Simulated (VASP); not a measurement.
**B2SbN: single point with PBEsol**

The system is B2SbN.

```
N B Sb
1.0
     3.15631    0.00000    0.00000
     0.00000    3.15631    0.00000
     0.00000    0.00000    4.60164
N B Sb
1 2 1
Direct
  0.00000 0.00000 0.00000
  0.00000 0.50000 0.82266
  0.50000 0.00000 0.17734
  0.50000 0.50000 0.50000
```

```json
{
  "Program": "VASP 6.6.1",
  "Task": "single point",
  "Functional": "PBEsol",
  "Potentials or basis": "VASP PAW PBE potentials, release 64 (N, B, Sb)",
  "Cutoff": "600 eV",
  "k mesh": "4 × 4 × 4",
  "Occupations": "fermi-dirac, width 0.02 eV",
  "Spin": "no spin polarisation",
  "Dipole correction": "no",
  "Further INCAR settings": "ALGO = Normal; EDIFF = 1e-06; NBANDS = 16"
}
```

The pressure is -1.0 GPa, the largest force is 0.604 eV/Å and the band gap on the k mesh is zero (bands 8 and 9 overlap by 0.62 eV).

Forces in eV/Å, atoms in the order of the input:
```
N    0.000  0.000  0.000
B    0.000  0.000  0.604
B    0.000  0.000 -0.604
Sb   0.000  0.000  0.000
```

Stress tensor (GPa, compression positive):
```
-1.75  0.00  0.00
 0.00 -1.75  0.00
 0.00  0.00  0.57
```

Levels at points of the mesh, in eV from the Fermi level:
```tsv
k point	band 6	band 7	band 8	band 9	band 10	band 11
(0.00, 0.00, 0.00)	-1.49	-1.07	0.31	0.31	1.43	3.55
(0.50, 0.00, 0.00)	-5.84	-5.66	-0.45	1.61	3.33	3.34
(0.50, 0.50, 0.00)	-5.38	-5.38	-3.66	0.65	0.78	1.41
(0.00, 0.00, 0.50)	-4.52	-1.02	-1.02	0.02	1.34	4.63
(0.50, 0.00, 0.50)	-3.35	-2.83	-0.07	-0.02	3.25	3.83
(0.50, 0.50, 0.50)	-6.69	-6.56	-6.21	3.44	3.85	3.85
```

Run time: 16 s on 1 thread of Intel(R) Xeon(R) Processor (Emerald Rapids), on a shared host, peak memory 0.19 GiB.

Caveat: the k points lie up to 0.50 Å⁻¹ apart, too coarse for converged energies and pressures of a metal; semilocal functionals underestimate gaps, and a narrow one can read as zero; the PAW data sets were made with another functional, which shifts forces and pressure a little; spin-orbit coupling is left out, which moves the levels of the heavy elements.
